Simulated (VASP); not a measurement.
# Cu (P-3m1) in VASP: a series of runs

Cu is run at these levels: PBEsol; tasks: single point.

Everything below comes from runs of VASP 6.6.1. Logs are shortened: lines on timing, memory, paths and dates and some standing lists are left out, and cuts for length are marked.

### Step 1. The cell of the first run

Symmetry: P-3m1, No. 164, trigonal system. Conventional cell: a = 2.521 Å, b = 2.521 Å, c = 4.117 Å, α = 90.00°, β = 90.00°, γ = 120.00°. Cu (site symmetry 3m) has 12 Cu at 2.42 to 2.62 Å within 3.2 Å.

### Step 2. Single point, PBEsol (atoms displaced along a vibrational mode)

The input, INCAR:

```
SYSTEM = Cu
PREC     = Accurate       ! precision mode
ENCUT    = 520            ! plane-wave cutoff, eV
EDIFF    = 1E-6           ! SCF threshold, eV
ISMEAR   = 0              ! smearing method
SIGMA    = 0.15           ! smearing width, eV
LREAL    = .FALSE.        ! projectors in reciprocal space
LASPH    = .TRUE.         ! aspherical terms in the spheres
NELM     = 100            ! most SCF steps
ALGO     = Fast           ! electronic algorithm
ISIF     = 2              ! what is computed and relaxed
LWAVE    = .FALSE.        ! write WAVECAR
LCHARG   = .TRUE.         ! write CHGCAR
GGA      = PS             ! functional
LELF     = .TRUE.         ! ELF
LVHAR    = .TRUE.       
NBANDS   = 18             ! bands
```

The input, KPOINTS:

```
Automatic mesh
0
G
  30 30 14
  0 0 0
```

The input, POSCAR:

```
Cu
1.0
    2.5205910259      0.0000000000      0.0000000000
   -1.2602955130      2.1828958610      0.0000000000
    0.0000000000      0.0000000000      4.1165232698
Cu
2
Direct
    0.3333333333      0.6666666667      0.2354245935
    0.6666666667      0.3333333333      0.7645754065
```

Potentials or basis: VASP PAW PBE potentials, release 64 (Cu).

Launch:

```sh
$ cat potpaw_PBE.64/Cu/POTCAR > POTCAR
$ mpirun -np 1 vasp_std > vasp.out
```

OUTCAR:

```text
SYSTEM = Cu
   PREC = Accurate
   ENCUT = 520
   EDIFF = 1E-6
   ISMEAR = 0
   LREAL = .FALSE.
   LASPH = .TRUE.
   NELM = 100
   ISIF = 2
   GGA = PS

 ion  position               nearest neighbor table
   1  0.333  0.667  0.235-   2 2.42   2 2.42   2 2.42   2 2.62   2 2.62   2 2.62
   2  0.667  0.333  0.765-   1 2.42   1 2.42   1 2.42   1 2.62   1 2.62   1 2.62

  LATTYP: Found a hexagonal cell.
 ALAT       =     2.5205910259
 C/A-ratio  =     1.6331579489

  Lattice vectors:

 A1 = (   2.5205910259,   0.0000000000,   0.0000000000)
 A2 = (  -1.2602955130,   2.1828958610,   0.0000000000)
 A3 = (   0.0000000000,   0.0000000000,   4.1165232698)

Analysis of symmetry for initial positions (statically):
=====================================================================
 Subroutine PRICEL returns:
 Original cell was already a primitive cell.

 Routine SETGRP: Setting up the symmetry group for a
 hexagonal supercell.

 Subroutine GETGRP returns: Found 12 space group operations
 (whereof 12 operations were pure point group operations)
 out of a pool of 24 trial point group operations.

The static configuration has the point symmetry D_3d.

Analysis of symmetry for dynamics (positions and initial velocities):
=====================================================================
 Subroutine PRICEL returns:
 Original cell was already a primitive cell.

 Routine SETGRP: Setting up the symmetry group for a
 hexagonal supercell.

 Subroutine GETGRP returns: Found 12 space group operations
 (whereof 12 operations were pure point group operations)
 out of a pool of 24 trial point group operations.

The dynamic configuration has the point symmetry D_3d.

 Subroutine INISYM returns: Found 12 space group operations
 (whereof 12 operations are pure point group operations),
 and found     1 'primitive' translations

----------------------------------------------------------------------------------------

                                     Primitive cell

  volume of cell :      22.6499

  direct lattice vectors                    reciprocal lattice vectors
     2.520591026  0.000000000  0.000000000     0.396732350  0.229053529  0.000000000
    -1.260295513  2.182895861  0.000000000     0.000000000  0.458107058  0.000000000
     0.000000000  0.000000000  4.116523270     0.000000000  0.000000000  0.242923442

  length of vectors
     2.520591026  2.520591026  4.116523270     0.458107058  0.458107058  0.242923442

  position of ions in fractional coordinates (direct lattice)
[... 73 lines left out ...]
   ISPIN  =      1    spin polarized calculation?
   LNONCOLLINEAR =      F non collinear calculations
   LSORBIT =      F    spin-orbit coupling
   LASPH  =      T    aspherical Exc in radial PAW
   ENCUT  =  520.0 eV  38.22 Ry    6.18 a.u.   4.69  4.69  7.65*2*pi/ulx,y,z
   NELM   =    100;   NELMIN=  2; NELMDL= -5     # of ELM steps
   EDIFF  = 0.1E-05   stopping-criterion for ELM
   LREAL  =      F    real-space projection
[... 7 lines left out ...]
   TEBEG  =    0.0;   TEEND  =   0.0 temperature during run
   PSTRESS=    0.0 pullay stress
   NELECT =      22.0000    total number of electrons
   NUPDOWN=      -1.0000    fix difference up-down
   EMIN   =  10.00;   EMAX   =-10.00  energy-range for DOS
   EFERMI =   0.00;   METHOD = LEGACY
   ISMEAR =     0;   SIGMA  =   0.15  broadening in eV -4-tet -1-fermi 0-gaus
   EFERMI_NEDOS =   21; number of points for ismear=-14 and -15
   IALGO  =     68    algorithm
   IMIX   =      4    mixing-type and parameters
     AMIX     =   0.40;   BMIX     =  1.00
     AMIX_MAG =   1.60;   BMIX_MAG =  1.00
  volume/ion in A,a.u.               =      11.32        76.42
  Fermi-wavevector in a.u.,A,eV,Ry     =   1.621289  3.063792 35.763969  2.628578
  Thomas-Fermi vector in A             =   2.715089
   LORBIT       =      0    0 simple, 1 ext, 2 COOP (PROOUT), +10 PAW based schemes
   GGA     = PS    functional components
   LHFCALC =     F    Hartree Fock is set to
   AEXX    =    0.0000 exact exchange contribution
   IVDW    =     0    specifies the selected vdW correction
   LEPSILON=     F    determine dielectric tensor
   LRPA    =     F    only Hartree local field effects (RPA)
 non-spin polarized calculation
 RMM-DIIS sequential band-by-band and
 Gauss-broadening in eV      SIGMA  =   0.15
  energy-cutoff  :      520.00
  volume of cell :       22.65
 maximum number of plane-waves:       628
 NGX is ok and might be reduce to    20

 number of electron      21.9999982 magnetization

 Free energy of the ion-electron system (eV)
  ---------------------------------------------------
  ext. energy  EPLUGINS =         0.00000000
  ---------------------------------------------------
  free energy    TOTEN  =        -8.54448468 eV

  energy without entropy =       -8.53815770  energy(sigma->0) =       -8.54132119

 E-fermi :   7.9077     XC(G=0): -13.1464

 val. band max:        7.9037250686   @ k =   0.4000   0.1000   0.3571
 cond. band min:       7.9101318545   @ k =   0.5000   0.0000   0.0000
 fundamental gap:      0.0064067859
 Fermi energy:         7.9076888958

 k-point     1 :       0.0000    0.0000    0.0000
  band No.  band energies     occupation
      1      -1.7955      2.00000
      2       2.5620      2.00000
      3       4.7700      2.00000
      4       4.8023      2.00000
      5       4.8023      2.00000
      6       4.9892      2.00000
[... 481 lines left out ...]
      5       4.7684      2.00000
      6       4.9072      2.00000
[... 10 lines left out ...]
     17      25.7912      0.00000
     18      28.8474      0.00000

 [... further k-points ...]

------------------------ aborting loop because EDIFF is reached ----------------------------------------

  FORCE on cell =-STRESS in cart. coord.  units (eV):
  Direction    XX          YY          ZZ          XY          YZ          ZX
  --------------------------------------------------------------------------------------
  -------------------------------------------------------------------------------------
  Total        0.2343789      0.2343789      0.5696446     -0.0000000      0.0000000      0.0000000
  in kB       16.5791818     16.5791818     40.2947610     -0.0000000      0.0000000      0.0000000
  external PRESSURE =      24.4843749 kB  Pullay stress =       0.0000000 kB

 VOLUME and BASIS-vectors are now :
 -----------------------------------------------------------------------------
  energy-cutoff  :      520.00
  volume of cell :       22.65
      direct lattice vectors                 reciprocal lattice vectors
     2.520591026  0.000000000  0.000000000     0.396732350  0.229053529  0.000000000
    -1.260295513  2.182895861  0.000000000     0.000000000  0.458107058  0.000000000
     0.000000000  0.000000000  4.116523270     0.000000000  0.000000000  0.242923442

 POSITION                                       TOTAL-FORCE (eV/Angst)
 -----------------------------------------------------------------------------------
     -0.00000      1.45526      0.96913         0.000000      0.000000      0.999852
      1.26030      0.72763      3.14739        -0.000000     -0.000000     -0.999852
 -----------------------------------------------------------------------------------
    total drift:                               -0.000000      0.000000     -0.000000

  FREE ENERGIE OF THE ION-ELECTRON SYSTEM (eV)
  ---------------------------------------------------
  free  energy   TOTEN  =        -8.5444846781 eV

  energy  without entropy=       -8.5381577021  energy(sigma->0) =       -8.54132119
```

Run time: 5.3 min. Hardware: 1 thread of Intel Xeon Platinum 8488C (Sapphire Rapids), shared host; peak memory 0.46 GiB.

Results:

| Item | Value |
| --- | --- |
| Free energy | -8.5445 eV |
| Pressure | 2.4 GPa |
| Largest force | 1.000 eV/Å |
| Band gap on the k mesh | zero (bands 11 and 12 overlap by 6.04 eV) |

Forces on the atoms (eV/Å):
```
Cu   0.000  0.000  1.000
Cu   0.000  0.000 -1.000
```

Caveat: the cell differs from its parent crystal (atoms displaced along a vibrational mode); the PAW data sets were made with another functional, which shifts forces and pressure a little.

### Step 3. Single point, PBEsol (atoms displaced along a vibrational mode)

The input, INCAR:

```
SYSTEM = Cu
  PREC = Accurate
  ENCUT = 520
  EDIFF = 1E-7
  ISMEAR = 0
  SIGMA = 0.15
  LREAL = .FALSE.
  LASPH = .TRUE.
  NELM = 60
  ALGO = Fast
  ISIF = 2
  LWAVE = .FALSE.
  LCHARG = .FALSE.
  GGA = PS
  NBANDS = 18
```

KPOINTS is that of step 2.

The input, POSCAR:

```
Cu
1.0
    2.5205910259      0.0000000000      0.0000000000
   -1.2602955130      2.1828958610      0.0000000000
    0.0000000000      0.0000000000      4.1165232698
Cu
2
Direct
    0.3333333333      0.6666666667      0.2572877032
    0.6666666667      0.3333333333      0.7427122968
```

Potentials or basis: VASP PAW PBE potentials, release 64 (Cu).

Launch:

```sh
$ cat potpaw_PBE.64/Cu/POTCAR > POTCAR
$ mpirun -np 1 vasp_std > vasp.out
```

OUTCAR:

```text
SYSTEM = Cu
   PREC = Accurate
   ENCUT = 520
   EDIFF = 1E-7
   ISMEAR = 0
   LREAL = .FALSE.
   LASPH = .TRUE.
   NELM = 60
   ISIF = 2
   GGA = PS

 ion  position               nearest neighbor table
   1  0.333  0.667  0.257-   2 2.47   2 2.47   2 2.47   2 2.57   2 2.57   2 2.57
   2  0.667  0.333  0.743-   1 2.47   1 2.47   1 2.47   1 2.57   1 2.57   1 2.57

  LATTYP: Found a hexagonal cell.
 ALAT       =     2.5205910259
 C/A-ratio  =     1.6331579489

  Lattice vectors:

 A1 = (   2.5205910259,   0.0000000000,   0.0000000000)
 A2 = (  -1.2602955130,   2.1828958610,   0.0000000000)
 A3 = (   0.0000000000,   0.0000000000,   4.1165232698)

Analysis of symmetry for initial positions (statically):
=====================================================================
 Subroutine PRICEL returns:
 Original cell was already a primitive cell.

 Routine SETGRP: Setting up the symmetry group for a
 hexagonal supercell.

 Subroutine GETGRP returns: Found 12 space group operations
 (whereof 12 operations were pure point group operations)
 out of a pool of 24 trial point group operations.

The static configuration has the point symmetry D_3d.

Analysis of symmetry for dynamics (positions and initial velocities):
=====================================================================
 Subroutine PRICEL returns:
 Original cell was already a primitive cell.

 Routine SETGRP: Setting up the symmetry group for a
 hexagonal supercell.

 Subroutine GETGRP returns: Found 12 space group operations
 (whereof 12 operations were pure point group operations)
 out of a pool of 24 trial point group operations.

The dynamic configuration has the point symmetry D_3d.

 Subroutine INISYM returns: Found 12 space group operations
 (whereof 12 operations are pure point group operations),
 and found     1 'primitive' translations

----------------------------------------------------------------------------------------

[... 112 lines left out ...]
     AMIX_MAG =   1.60;   BMIX_MAG =  1.00
  volume/ion in A,a.u.               =      11.32        76.42
  Fermi-wavevector in a.u.,A,eV,Ry     =   1.621289  3.063792 35.763969  2.628578
  Thomas-Fermi vector in A             =   2.715089
   LORBIT       =      0    0 simple, 1 ext, 2 COOP (PROOUT), +10 PAW based schemes
   GGA     = PS    functional components
   LHFCALC =     F    Hartree Fock is set to
   AEXX    =    0.0000 exact exchange contribution
   IVDW    =     0    specifies the selected vdW correction
   LEPSILON=     F    determine dielectric tensor
   LRPA    =     F    only Hartree local field effects (RPA)
 non-spin polarized calculation
 RMM-DIIS sequential band-by-band and
 Gauss-broadening in eV      SIGMA  =   0.15
  energy-cutoff  :      520.00
  volume of cell :       22.65
 maximum number of plane-waves:       628
 NGX is ok and might be reduce to    20

 number of electron      21.9999997 magnetization

 Free energy of the ion-electron system (eV)
  ---------------------------------------------------
  ext. energy  EPLUGINS =         0.00000000
  ---------------------------------------------------
  free energy    TOTEN  =        -8.58903857 eV

  energy without entropy =       -8.58292628  energy(sigma->0) =       -8.58598242

 E-fermi :   7.9036     XC(G=0): -13.1524

 val. band max:        7.8963991785   @ k =  -0.2000   0.5000   0.2857
 cond. band min:       7.9036565488   @ k =   0.0000   0.2667   0.2857
 fundamental gap:      0.0072573703
 Fermi energy:         7.9035567475

 k-point     1 :       0.0000    0.0000    0.0000
  band No.  band energies     occupation
      1      -1.7872      2.00000
      2       2.5842      2.00000
      3       4.7668      2.00000
      4       4.8235      2.00000
      5       4.8235      2.00000
      6       5.0365      2.00000
[... 481 lines left out ...]
      5       4.7885      2.00000
      6       4.9292      2.00000
[... 10 lines left out ...]
     17      25.7889      0.00000
     18      28.8419      0.00000

 [... further k-points ...]

------------------------ aborting loop because EDIFF is reached ----------------------------------------

  FORCE on cell =-STRESS in cart. coord.  units (eV):
  Direction    XX          YY          ZZ          XY          YZ          ZX
  --------------------------------------------------------------------------------------
  -------------------------------------------------------------------------------------
  Total        0.0940492      0.0940492      0.2769890     -0.0000000      0.0000000      0.0000000
  in kB        6.6527283      6.6527283     19.5932802     -0.0000000      0.0000000      0.0000000
  external PRESSURE =      10.9662456 kB  Pullay stress =       0.0000000 kB

 VOLUME and BASIS-vectors are now :
 -----------------------------------------------------------------------------
  energy-cutoff  :      520.00
  volume of cell :       22.65
      direct lattice vectors                 reciprocal lattice vectors
     2.520591026  0.000000000  0.000000000     0.396732350  0.229053529  0.000000000
    -1.260295513  2.182895861  0.000000000     0.000000000  0.458107058  0.000000000
     0.000000000  0.000000000  4.116523270     0.000000000  0.000000000  0.242923442

 POSITION                                       TOTAL-FORCE (eV/Angst)
 -----------------------------------------------------------------------------------
     -0.00000      1.45526      1.05913         0.000000      0.000000     -0.490649
      1.26030      0.72763      3.05739        -0.000000      0.000000      0.490649
 -----------------------------------------------------------------------------------
    total drift:                               -0.000000      0.000000      0.000000

  FREE ENERGIE OF THE ION-ELECTRON SYSTEM (eV)
  ---------------------------------------------------
  free  energy   TOTEN  =        -8.5890385709 eV

  energy  without entropy=       -8.5829262781  energy(sigma->0) =       -8.58598242
```

OSZICAR:

```text
N       E                     dE             d eps       ncg     rms          rms(c)
DAV:   1     0.120146820897E+03    0.12015E+03   -0.10571E+04 46086   0.222E+03
DAV:   2    -0.465084407415E+01   -0.12480E+03   -0.11853E+03 42504   0.288E+02
DAV:   3    -0.107274362452E+02   -0.60766E+01   -0.58439E+01 47370   0.861E+01
DAV:   4    -0.107908462697E+02   -0.63410E-01   -0.63363E-01 49986   0.952E+00
DAV:   5    -0.107916483897E+02   -0.80212E-03   -0.80209E-03 51590   0.928E-01    0.119E+01
RMM:   6    -0.935667305215E+01    0.14350E+01   -0.12412E+01 49634   0.625E+01    0.654E+00
RMM:   7    -0.861432260049E+01    0.74235E+00   -0.21406E+00 49115   0.270E+01    0.151E+00
RMM:   8    -0.859210271719E+01    0.22220E-01   -0.75281E-02 51724   0.254E+00    0.401E-01
RMM:   9    -0.858880203904E+01    0.33007E-02   -0.17434E-02 51222   0.248E+00    0.665E-02
RMM:  10    -0.858903095765E+01   -0.22892E-03   -0.28228E-03 54412   0.574E-01    0.435E-02
RMM:  11    -0.858903181270E+01   -0.85504E-06   -0.29365E-04 54248   0.177E-01    0.953E-03
RMM:  12    -0.858903871455E+01   -0.69019E-05   -0.75366E-05 55419   0.118E-01    0.106E-02
RMM:  13    -0.858903864795E+01    0.66597E-07   -0.32747E-05 53509   0.753E-02    0.869E-03
RMM:  14    -0.858903902832E+01   -0.38037E-06   -0.10803E-05 59832   0.305E-02    0.492E-03
RMM:  15    -0.858903881292E+01    0.21541E-06   -0.67637E-07 40221   0.949E-03    0.293E-03
RMM:  16    -0.858903858259E+01    0.23033E-06   -0.24985E-07 32572   0.735E-03    0.724E-04
RMM:  17    -0.858903857086E+01    0.11725E-07   -0.72042E-08 27524   0.266E-03
   1 F= -.85890386E+01 E0= -.85859824E+01  d E =-.611229E-02
```

It took 6.9 min on 1 thread of Intel Xeon Platinum 8488C (Sapphire Rapids), shared host; peak memory 0.47 GiB.

What came out:

| Item | Value |
| --- | --- |
| Free energy | -8.5890 eV |
| Pressure | 1.1 GPa |
| Largest force | 0.491 eV/Å |
| Band gap on the k mesh | zero (bands 11 and 12 overlap by 6.08 eV) |

Forces on the atoms (eV/Å):
```
Cu   0.000  0.000 -0.491
Cu   0.000  0.000  0.491
```

Stress tensor (GPa, compression positive):
```
0.67 0.00 0.00
0.00 0.67 0.00
0.00 0.00 1.96
```

Caveat: the cell differs from its parent crystal (atoms displaced along a vibrational mode); the PAW data sets were made with another functional, which shifts forces and pressure a little.
